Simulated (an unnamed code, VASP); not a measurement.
MgSI: VASP beside the unnamed code

```
CELL_PARAMETERS angstrom
4.36459 0.00000 0.00000
0.00000 4.36459 0.00000
0.00000 0.00000 4.42720
ATOMIC_POSITIONS crystal
Mg 0.00000 0.00000 0.00000
S 0.50000 0.50000 0.00000
I 0.50000 0.50000 0.50000
```

Change from the starting cell: species swapped into the YCoC type (P4/mmm, No. 123).

Alike in both runs: task single point; functional PBE; k mesh 4 × 4 × 4; occupations gaussian, width 0.1 eV; no spin polarisation.

|  | VASP | unnamed code |
| --- | --- | --- |
| version | VASP 6.6.1 | unnamed code |
| potentials or method | VASP PAW PBE potentials, release 64 (Mg, S, I) | scalar-relativistic, plane waves, PAW |
| plane-wave cutoff (eV) | 600 | 420 |
| valence electrons in the cell | 15 | 33 |

VASP gave:

- gap on the k mesh at the Fermi level (eV): none
- pressure (GPa): 15.9
- traceless stress, the component that is largest in VASP (GPa): 39.99

Q: Which values does the unnamed code return?

A: gap on the k mesh at the Fermi level (eV): none; pressure (GPa): 16.1; traceless stress, the component that is largest in VASP (GPa): 40.62.

A gap of «none» marks a metal or a gap that the smearing closes. The functional is the same, so the differences come from potentials, cutoffs and numerics. VASP's potentials hold 15 valence electrons a cell and the unnamed code's 33, so a difference there can come from the potentials and not from the codes.

Spin-orbit coupling is off throughout.

How long it took:

- unnamed code: 2 s of wall time on 1 thread of an Intel Xeon Platinum 8259CL (Skylake/Cascade Lake), started by `dft run input.yaml --threads 1 --pin off --max-ram 2048MiB --backend cpu --events-out ev --progress --plain --runs-dir out`.

Each run was timed once on a host shared with other jobs, which can slow it. A time includes anything else that the run computed. The unnamed code was a development build.
